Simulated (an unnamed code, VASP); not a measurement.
# Two plane-wave programs on Sb

```xyz
3
Lattice="5.3147 0.0000 0.0000 -2.6573 4.6026 0.0000 0.0000 0.0000 3.1705" Properties=species:S:1:pos:R:3 pbc="T T T"
Sb    5.3147    0.0000    3.1705
Sb    0.0000    3.0684    1.5853
Sb    2.6573    1.5342    1.5853
```

Alike in both runs: task single point; functional LDA; k mesh 8 × 8 × 11; occupations fermi-dirac, width 0.1 eV; no spin polarisation.

```csv
,VASP,unnamed code
version,VASP 6.6.1,unnamed code
potentials or method,"VASP PAW LDA potentials, release 64 (Sb), cutoff 520 eV","plane waves (420 eV) with PAW, scalar-relativistic"
valence electrons in the cell,15,45
```

VASP gave:

```
pressure (GPa)                                                : -0.1
traceless stress, the component that is largest in VASP (GPa) : -1.56
```

Question: Which values does the unnamed code return?

Answer: Pressure (GPa): -0.2; traceless stress, the component that is largest in VASP (GPa): -1.53.

LDA's correlation is that of Perdew and Zunger in VASP and of Perdew and Wang (1992) in the unnamed code. VASP's potentials hold 15 valence electrons a cell and the unnamed code's 45, so a difference there can come from the potentials and not from the codes.

Spin-orbit coupling is off throughout.

How long it took:

|  | VASP | unnamed code |
| --- | --- | --- |
| wall time | not given | 3.8 s |
| run on | 1 core | 2 threads |
| processor | AMD EPYC 7R13 | Arm Neoverse V1 |
| launch command | `mpirun -np 1 vasp_std > vasp.out` | `dft run input.yaml --threads 2 --pin off --max-ram 5120MiB --backend cpu --events-out ev --progress --plain --runs-dir out` |

Each run was timed once on a host shared with other jobs, which can slow it. A run may also have computed things that aren't shown. The unnamed code was a development build. These times show the scale of the cost.
